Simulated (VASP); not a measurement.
LaOsN3:

```
CELL_PARAMETERS angstrom
3.95056 0.00000 0.00000
0.00000 3.95056 0.00000
0.00000 0.00000 3.95056
ATOMIC_POSITIONS crystal
La 0.50000 0.50000 0.50000
N 0.50000 0.00000 0.00000
N 0.00000 0.50000 0.00000
N 0.00000 0.00000 0.50000
Os 0.00000 0.00000 0.00000
```

Base run:

```yaml
Program: VASP 6.6.1
Functional: LDA
Potentials_or_basis: VASP PAW LDA potentials, release 64 (La, N, Os)
Cutoff: 600 eV
k_mesh: 5 × 5 × 5
Occupations: gaussian, width 0.05 eV
Spin: collinear spin
Starting_moments: "[0.0, -0.01, -0.01, -0.01, -0.03] μB"
Hubbard_terms: Os d U = 3.0 eV
```

Its results: pressure -14.5 GPa; net moment 0.00 μB per cell.

Problem. The run is repeated on the same cell with these changes: moments at the start from [0.0, -0.01, -0.01, -0.01, -0.03] to [0.0, 0.0, 0.0, 0.0, 2.0]. What comes out?

Solution. Pressure -14.5 GPa; net moment 0.12 μB per cell; site moments La +0.00; N +0.01; Os +0.07 μB.

Caveats: the cell stands under tension.

Time and hardware: of two timed runs behind this (LDA+U single point; inputs of 5 atoms), the shorter took 41 s of wall time and the longer 71 s, on one MPI rank of Intel Xeon 8481C. Launch command: `mpirun -np 1 vasp_std > vasp.out`. The hosts were shared, so the times are rough.
